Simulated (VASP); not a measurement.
Wanted: the native input for a VASP 6.6.1 run.

```yaml
Task: single point
Functional: PBE
Potentials_or_basis: VASP PAW PBE potentials, release 64 (Ru_pv)
Cutoff: 520 eV
k_mesh: 4 × 4 × 1
Occupations: gaussian, width 0.2 eV
Spin: no spin polarisation
Dipole_correction: yes
Further_INCAR_settings: ALGO = Normal; EDIFF = 1e-06; NBANDS = 66
```

The structure of Ru lies in POSCAR:

```
Ru
1.0
    5.2866854039     -0.0508320417      0.0000000000
   -2.7110660642      7.0956802840      0.0000000000
    0.0000000000      0.0000000000     26.2434614601
Ru
8
Direct
    0.3416434327      0.1148300685      0.2577344749
    0.3091992308      0.6402338869      0.2663451543
    0.7778196426      0.1218094490      0.2637141171
    0.7956609661      0.6551361833      0.2683556963
    0.2108695358      0.3632010399      0.3047526329
    0.1726442318      0.8527926143      0.3066416370
    0.7056348686      0.3606891359      0.3042841398
    0.6865280915      0.8913076221      0.3144559176
```

These files were run (other wordings do the same):

INCAR

```
SYSTEM = Ru
PREC     = Accurate       ! precision mode
ENCUT    = 520            ! plane-wave cutoff, eV
EDIFF    = 1E-6           ! SCF threshold, eV
ISMEAR   = 0              ! smearing method
SIGMA    = 0.2            ! smearing width, eV
LREAL    = .FALSE.        ! projectors in reciprocal space
LASPH    = .TRUE.         ! aspherical terms in the spheres
NELM     = 80             ! most SCF steps
ALGO     = Normal         ! electronic algorithm
ISIF     = 2              ! what is computed and relaxed
LWAVE    = .FALSE.        ! write WAVECAR
LCHARG   = .FALSE.        ! write CHGCAR
LDIPOL   = .TRUE.       
IDIPOL   = 3            
DIPOL    = 0.5 0.5 0.286
GGA      = PE             ! functional
NBANDS   = 66             ! bands
```

KPOINTS

```
regular mesh
0
G
  4 4 1
  0 0 0
```

Potentials or basis: VASP PAW PBE potentials, release 64 (Ru_pv).

The run is started by

```bash
$ cat potpaw_PBE.64/Ru_pv/POTCAR > POTCAR
$ mpirun -np 1 vasp_std > vasp.out
```

It gave:

```yaml
Largest_force: 5.379 eV/Å
Band_gap_on_the_k_mesh: zero (bands 56 and 57 overlap by 0.76 eV)
```

Run time: 20 min on 1 thread of Intel(R) Xeon(R) 6975P-C (Granite Rapids), on a shared host, peak memory 1 GiB.
